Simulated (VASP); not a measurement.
# Mg3Cd2Te5 (P1) in VASP: relaxation of cell and atoms with PBE

Aim: the relaxation of cell and atoms of Mg3Cd2Te5 with PBE.

Everything below comes from runs of VASP 6.6.1. Logs are shortened: lines on timing, memory, paths and dates and some standing lists are left out, and cuts for length are marked.

## Step 1: The cell of the first run

The typed cell holds 10 atoms: a = 4.662 Å, b = 4.615 Å, c = 16.739 Å, α = 96.87°, β = 99.09°, γ = 88.29°.

## Step 2: Relaxation of cell and atoms, PBE

INCAR reads:

```
PREC = Accurate
ENCUT = 600
EDIFF = 1E-6
ISMEAR = 0
SIGMA = 0.1
LREAL = False
LASPH = True
NELM = 60
ALGO = Normal
ISIF = 3
LWAVE = False
LCHARG = False
GGA = PE
IBRION = 2
NSW = 80
EDIFFG = -0.025
KPAR = 4
```

KPOINTS reads:

```
regular mesh
0
Gamma
  4 4 4
```

POSCAR reads:

```
Mg3Cd2Te5
1.0
    0.0692344855     -4.6615069389     -0.0350439753
    4.6146638610     -0.0692344855      0.0533156888
   -2.1540615372      2.4888677508     16.4119921123
Mg Cd Te
3 2 5
Direct
    0.1000723316      0.0907053400      0.1953682617
    0.4916976019      0.5050984705     -0.0044323428
    0.8986162743      0.8957270530      0.8057673752
    0.6991393326      0.6902744884      0.3966956895
    0.3072676539      0.3158193568      0.6059907580
    0.0551738303      0.5606779235      0.1006714181
    0.4384399176      0.9522672658      0.8990402853
    0.8520594853      0.3512902572      0.7049779267
    0.2362447964      0.7465211221      0.4993802081
    0.6712887762      0.1416187227      0.2965404202
```

Potentials or basis: VASP PAW PBE potentials, release 64 (Mg, Cd, Te).

Started as:

```bash
> cat potpaw_PBE.64/Mg/POTCAR potpaw_PBE.64/Cd/POTCAR potpaw_PBE.64/Te/POTCAR > POTCAR
> mpirun -np 4 vasp_std > vasp.out
```

OUTCAR:

```text
PREC = Accurate
   ENCUT = 600
   EDIFF = 1E-6
   ISMEAR = 0
   LREAL = False
   LASPH = True
   NELM = 60
   ISIF = 3
   GGA = PE
   IBRION = 2
   NSW = 80
   EDIFFG = -0.025

 ion  position               nearest neighbor table
   1  0.100  0.091  0.195-   6 2.75  10 2.80   6 2.82  10 2.92
   2  0.492  0.505  0.996-   7 2.75   7 2.85   6 2.88   6 2.92
   3  0.899  0.896  0.806-   7 2.75   8 2.83   7 2.83   8 2.85
   4  0.699  0.690  0.397-   9 2.80  10 2.81  10 2.86   9 2.95
   5  0.307  0.316  0.606-   8 2.80   9 2.81   8 2.88   9 2.99
   6  0.055  0.561  0.101-   1 2.75   1 2.82   2 2.88   2 2.92
   7  0.438  0.952  0.899-   3 2.75   2 2.75   3 2.83   2 2.85
   8  0.852  0.351  0.705-   5 2.80   3 2.83   3 2.85   5 2.88
   9  0.236  0.747  0.499-   4 2.80   5 2.81   4 2.95   5 2.99
  10  0.671  0.142  0.297-   1 2.80   4 2.81   4 2.86   1 2.92

  LATTYP: Found a triclinic cell.
 ALAT       =    16.7388150381
 B/A-ratio  =     0.2785234652
 C/A-ratio  =     0.2757358353
 COS(alpha) =     0.0297592157
 COS(beta)  =     0.1195680236
 COS(gamma) =     0.1579487800

  Lattice vectors:

 A1 = (  -2.1540615372,   2.4888677508,  16.4119921123)
 A2 = (  -0.0692344855,   4.6615069389,   0.0350439753)
 A3 = (  -4.6146638610,   0.0692344855,  -0.0533156888)

Analysis of symmetry for initial positions (statically):
=====================================================================
 Subroutine PRICEL returns:
 Original cell was already a primitive cell.

 Routine SETGRP: Setting up the symmetry group for a
 triclinic supercell.

 Subroutine GETGRP returns: Found  1 space group operations
 (whereof  1 operations were pure point group operations)
 out of a pool of  2 trial point group operations.

The static configuration has the point symmetry C_1 .

Analysis of symmetry for dynamics (positions and initial velocities):
=====================================================================
 Subroutine PRICEL returns:
 Original cell was already a primitive cell.

 Routine SETGRP: Setting up the symmetry group for a
 triclinic supercell.

 Subroutine GETGRP returns: Found  1 space group operations
 (whereof  1 operations were pure point group operations)
 out of a pool of  2 trial point group operations.

The dynamic configuration has the point symmetry C_1 .

 Subroutine INISYM returns: Found  1 space group operations
 (whereof  1 operations are pure point group operations),
 and found     1 'primitive' translations

----------------------------------------------------------------------------------------

                                     Primitive cell

  volume of cell :     353.0933

  direct lattice vectors                    reciprocal lattice vectors
     0.069234485 -4.661506939 -0.035043975    -0.003593870 -0.214817639  0.032105260
     4.614663861 -0.069234485  0.053315689     0.216422663  0.003004274  0.027949715
    -2.154061537  2.488867751 16.411992112    -0.000710740 -0.000468453  0.060908812

  length of vectors
     4.662152768  4.615491147 16.738815038     0.217233243  0.218240650  0.060914760

  position of ions in fractional coordinates (direct lattice)
     0.100072332  0.090705340  0.195368262
     0.491697602  0.505098471  0.995567657
     0.898616274  0.895727053  0.805767375
     0.699139333  0.690274488  0.396695689
     0.307267654  0.315819357  0.605990758
     0.055173830  0.560677924  0.100671418
     0.438439918  0.952267266  0.899040285
     0.852059485  0.351290257  0.704977927
     0.236244796  0.746521122  0.499380208
     0.671288776  0.141618723  0.296540420

  ion indices of the primitive-cell ions
   primitive index   ion index
                 1           1
                 2           2
                 3           3
                 4           4
                 5           5
                 6           6
                 7           7
                 8           8
                 9           9
                10          10

----------------------------------------------------------------------------------------

 KPOINTS: regular mesh

Automatic generation of k-mesh.
 Grid dimensions read from file:
 generate k-points for:    4    4    4

 Generating k-lattice:

  Cartesian coordinates                     Fractional coordinates (reciprocal lattice)
    -0.000898468 -0.053704410  0.008026315     0.250000000  0.000000000 -0.000000000
     0.054105666  0.000751068  0.006987429     0.000000000  0.250000000  0.000000000
    -0.000177685 -0.000117113  0.015227203     0.000000000  0.000000000  0.250000000

  Length of vectors
     0.054308311  0.054560162  0.015228690

  Shift w.r.t. Gamma in fractional coordinates (k-lattice)
     0.000000000  0.000000000  0.000000000

 Subroutine IBZKPT returns following result:
 ===========================================

 Found     36 irreducible k-points:

 Following reciprocal coordinates:
            Coordinates               Weight
  0.000000  0.000000  0.000000      1.000000
  0.250000 -0.000000 -0.000000      2.000000
  0.500000 -0.000000 -0.000000      1.000000
 -0.000000  0.250000  0.000000      2.000000
  0.250000  0.250000 -0.000000      2.000000
  0.500000  0.250000 -0.000000      2.000000
[... 16 lines left out ...]
  0.000000 -0.250000  0.250000      2.000000
  0.250000 -0.250000  0.250000      2.000000
 [... further k-points ...]
   k-points           NKPTS =     36   k-points in BZ     NKDIM =     36   number of bands    NBANDS=     36
   number of dos      NEDOS =    301   number of ions     NIONS =     10
   total plane-waves  NPLWV = 224000
   dimension x,y,z NGX =    40 NGY =   40 NGZ =  140
   dimension x,y,z NGXF=    80 NGYF=   80 NGZF=  280
   ions per type =               3   2   5
   NGX,Y,Z   is equivalent  to a cutoff of  14.26, 14.41, 13.90 a.u.
   NGXF,Y,Z  is equivalent  to a cutoff of  28.53, 28.82, 27.81 a.u.
 SYSTEM =  unknown system
   PREC   = accura    normal or accurate (medium, high low for compatibility)
   ISTART =      0    job   : 0-new  1-cont  2-samecut
   ICHARG =      2    charge: 1-file 2-atom 10-const
   ISPIN  =      1    spin polarized calculation?
   LNONCOLLINEAR =      F non collinear calculations
   LSORBIT =      F    spin-orbit coupling
   LASPH  =      T    aspherical Exc in radial PAW
   ENCUT  =  600.0 eV  44.10 Ry    6.64 a.u.   9.31  9.22 33.43*2*pi/ulx,y,z
   NELM   =     60;   NELMIN=  2; NELMDL= -5     # of ELM steps
   EDIFF  = 0.1E-05   stopping-criterion for ELM
   LREAL  =      F    real-space projection
   EDIFFG = -.3E-01   stopping-criterion for IOM
   NSW    =     80    number of steps for IOM
   IBRION =      2    ionic relax: 0-MD 1-quasi-New 2-CG
   NFREE  =      1    steps in history (QN), initial steepest desc. (CG)
   ISIF   =      3    stress and relaxation
   ISYM   =      2    0-nonsym 1-usesym 2-fastsym
   POTIM  = 0.5000    time-step for ionic-motion
   TEBEG  =    0.0;   TEEND  =   0.0 temperature during run
   PSTRESS=    0.0 pullay stress
   NELECT =      60.0000    total number of electrons
   NUPDOWN=      -1.0000    fix difference up-down
   EMIN   =  10.00;   EMAX   =-10.00  energy-range for DOS
   EFERMI =   0.00;   METHOD = LEGACY
   ISMEAR =     0;   SIGMA  =   0.10  broadening in eV -4-tet -1-fermi 0-gaus
   EFERMI_NEDOS =   21; number of points for ismear=-14 and -15
   IALGO  =     38    algorithm
   IMIX   =      4    mixing-type and parameters
     AMIX     =   0.40;   BMIX     =  1.00
     AMIX_MAG =   1.60;   BMIX_MAG =  1.00
  volume/ion in A,a.u.               =      35.31       238.28
  Fermi-wavevector in a.u.,A,eV,Ry     =   0.906766  1.713540 11.187054  0.822225
  Thomas-Fermi vector in A             =   2.030493
   LORBIT       =      0    0 simple, 1 ext, 2 COOP (PROOUT), +10 PAW based schemes
   GGA     = PE    functional components
   LHFCALC =     F    Hartree Fock is set to
   AEXX    =    0.0000 exact exchange contribution
   IVDW    =     0    specifies the selected vdW correction
   LEPSILON=     F    determine dielectric tensor
   LRPA    =     F    only Hartree local field effects (RPA)
 conjugate gradient relaxation of ions
 non-spin polarized calculation
 Gauss-broadening in eV      SIGMA  =   0.10
  energy-cutoff  :      600.00
  volume of cell :      353.09
 maximum number of plane-waves:     11820
 NGX is ok and might be reduce to    40

--------------------------------------- Ionic step        1  -------------------------------------------

 number of electron      60.0000001 magnetization

 Free energy of the ion-electron system (eV)
  ---------------------------------------------------
  ext. energy  EPLUGINS =         0.00000000
  ---------------------------------------------------
  free energy    TOTEN  =       -28.60258000 eV

  energy without entropy =      -28.60258000  energy(sigma->0) =      -28.60258000

------------------------ aborting loop because EDIFF is reached ----------------------------------------

  FORCE on cell =-STRESS in cart. coord.  units (eV):
  Direction    XX          YY          ZZ          XY          YZ          ZX
  --------------------------------------------------------------------------------------
  -------------------------------------------------------------------------------------
  Total        1.0608780     -0.3708328     -0.1793616      0.5203373     -1.0878754     -1.3730310
  in kB        4.8137831     -1.6826709     -0.8138614      2.3610548     -4.9362852     -6.2301920
  external PRESSURE =       0.7724169 kB  Pullay stress =       0.0000000 kB
[... 113 lines left out ...]
  FREE ENERGIE OF THE ION-ELECTRON SYSTEM (eV)
  ---------------------------------------------------
  free  energy   TOTEN  =       -28.7283975623 eV

  energy  without entropy=      -28.7283975623  energy(sigma->0) =      -28.72839756

[... ionic steps 4 to 13 ...]

--------------------------------------- Ionic step       14  -------------------------------------------

 number of electron      60.0000001 magnetization

------------------------ aborting loop because EDIFF is reached ----------------------------------------
[... 83 lines left out ...]
--------------------------------------- Ionic step       16  -------------------------------------------

 number of electron      59.9999999 magnetization

 Free energy of the ion-electron system (eV)
  ---------------------------------------------------
  ext. energy  EPLUGINS =         0.00000000
  ---------------------------------------------------
  free energy    TOTEN  =       -28.76043419 eV

  energy without entropy =      -28.76043419  energy(sigma->0) =      -28.76043419

 E-fermi :   2.2356     XC(G=0):  -7.9796

 val. band max:        1.8171185500   @ k =   0.0000   0.0000   0.0000
 cond. band min:       3.2574961300   @ k =   0.0000   0.0000   0.0000
 fundamental gap:      1.4403775801
 Fermi energy:         2.2356420198

 k-point     1 :       0.0000    0.0000    0.0000
  band No.  band energies     occupation
      1      -8.6759      2.00000
      2      -8.4667      2.00000
      3      -8.4557      2.00000
      4      -8.1703      2.00000
      5      -7.9336      2.00000
      6      -6.0057      2.00000
[... 925 lines left out ...]
     35       5.9191      0.00000
     36       6.2193      0.00000

 [... further k-points ...]

------------------------ aborting loop because EDIFF is reached ----------------------------------------

  FORCE on cell =-STRESS in cart. coord.  units (eV):
  Direction    XX          YY          ZZ          XY          YZ          ZX
  --------------------------------------------------------------------------------------
  -------------------------------------------------------------------------------------
  Total       -0.0565749     -0.0508675     -0.0005670     -0.0414823      0.0567876     -0.0020460
  in kB       -0.2572131     -0.2312649     -0.0025778     -0.1885959      0.2581800     -0.0093019
  external PRESSURE =      -0.1636853 kB  Pullay stress =       0.0000000 kB
[... 25 lines left out ...]
  FREE ENERGIE OF THE ION-ELECTRON SYSTEM (eV)
  ---------------------------------------------------
  free  energy   TOTEN  =       -28.7604341903 eV

  energy  without entropy=      -28.7604341902  energy(sigma->0) =      -28.76043419

 reached required accuracy - stopping structural energy minimisation
```

It took 26 min on 4 MPI ranks of Oxide Virtual Turin-like, shared host; peak memory 0.92 GiB.

What came out:

| Quantity | Value |
| --- | --- |
| Free energy | -28.7604 eV |
| Relaxed volume | 35.24 Å³/atom |
| Relaxed cell | a = 4.661 Å, b = 4.661 Å, c = 16.551 Å, α = 98.11°, β = 98.00°, γ = 90.12° |
| Space group after relaxing (to 0.1 Å) | I-4m2 (No. 119) |
| Energy gained by relaxing | 15.8 meV/atom |
| Ionic steps | 16 |
| Pressure after relaxing | 0.0 GPa |
| Largest force after relaxing | 0.020 eV/Å |
| Band gap on the k mesh | 1.44 eV |

Forces on the atoms (eV/Å):
```
Mg  -0.008  0.013  0.010
Mg  -0.006 -0.002  0.007
Mg  -0.004 -0.010 -0.010
Cd   0.003 -0.008  0.010
Cd  -0.005  0.001 -0.014
Te   0.006  0.002 -0.019
Te  -0.002 -0.002  0.000
Te   0.010  0.000  0.014
Te  -0.004  0.003  0.018
Te   0.010  0.003 -0.014
```

Step by step:
| step | energy change (eV) | largest force (eV/Å) | pressure (GPa) | volume (Å³) |
| --- | --- | --- | --- | --- |
| 1 | 0.0000 | 0.5838 | 0.08 | 353.09 |
| 2 | -0.0998 | 0.3352 | -0.12 | 353.93 |
| 3 | -0.1258 | 0.2633 | -0.21 | 354.59 |
| 4 | -0.1465 | 0.1028 | 0.02 | 352.02 |
| 5 | -0.1486 | 0.1030 | 0.12 | 350.92 |
| 6 | -0.1520 | 0.0686 | -0.01 | 352.38 |
| 7 | -0.1524 | 0.0573 | -0.17 | 353.95 |
| 8 | -0.1526 | 0.0518 | -0.12 | 353.36 |
| 9 | -0.1547 | 0.0434 | -0.02 | 352.48 |
| 10 | -0.1550 | 0.0521 | 0.02 | 352.02 |
| 11 | -0.1558 | 0.0360 | 0.00 | 352.16 |
| 12 | -0.1561 | 0.0315 | -0.02 | 352.39 |
| 13 | -0.1566 | 0.0325 | 0.00 | 352.24 |
| 14 | -0.1567 | 0.0479 | 0.01 | 352.09 |
| 15 | -0.1574 | 0.0294 | 0.00 | 352.21 |
| 16 | -0.1579 | 0.0202 | -0.02 | 352.40 |

Final structure:
```
Mg Cd Te
1.0
    -0.00473   -4.66057    0.00286
     4.66114    0.00519   -0.00130
    -2.33361    2.31609   16.22145
Mg Cd Te
3 2 5
Direct
  0.10272 0.09899 0.19680
  0.50022 0.50177 0.00011
  0.89884 0.90138 0.80333
  0.69772 0.69574 0.39724
  0.30108 0.30301 0.60246
  0.04962 0.54947 0.09869
  0.44831 0.95216 0.90173
  0.85188 0.35202 0.70544
  0.24909 0.75085 0.49970
  0.65052 0.14462 0.29449
```

Levels at points of the mesh, in eV from the valence-band top:
| k point | band 26 | band 27 | band 28 | band 29 | band 30 | band 31 | band 32 | band 33 | band 34 | band 35 |
| --- | --- | --- | --- | --- | --- | --- | --- | --- | --- | --- |
| (0.00, 0.00, 0.00) | -0.69 | -0.69 | -0.04 | -0.01 | 0.00 | 1.44 | 2.74 | 3.02 | 3.03 | 3.17 |
| (0.50, 0.00, 0.00) | -0.79 | -0.73 | -0.55 | -0.48 | -0.42 | 2.36 | 2.59 | 3.17 | 3.61 | 3.73 |
| (0.00, 0.50, 0.00) | -0.79 | -0.73 | -0.55 | -0.48 | -0.42 | 2.36 | 2.58 | 3.19 | 3.61 | 3.73 |
| (0.50, 0.50, 0.00) | -1.56 | -1.52 | -1.50 | -1.40 | -1.39 | 2.75 | 3.00 | 3.07 | 3.28 | 3.30 |
| (0.00, 0.00, 0.50) | -0.52 | -0.43 | -0.42 | -0.07 | -0.06 | 1.93 | 2.53 | 2.72 | 3.01 | 3.29 |
| (0.50, 0.00, 0.50) | -0.79 | -0.73 | -0.55 | -0.48 | -0.42 | 2.35 | 2.58 | 3.19 | 3.60 | 3.73 |
| (0.00, 0.50, 0.50) | -0.79 | -0.73 | -0.55 | -0.48 | -0.42 | 2.35 | 2.59 | 3.18 | 3.61 | 3.73 |
| (0.50, 0.50, 0.50) | -1.55 | -1.51 | -1.50 | -1.41 | -1.39 | 2.74 | 2.99 | 3.08 | 3.29 | 3.31 |

Caveat: spin-orbit coupling is left out, which moves the levels of the heavy elements. A k mesh can miss the band edges.
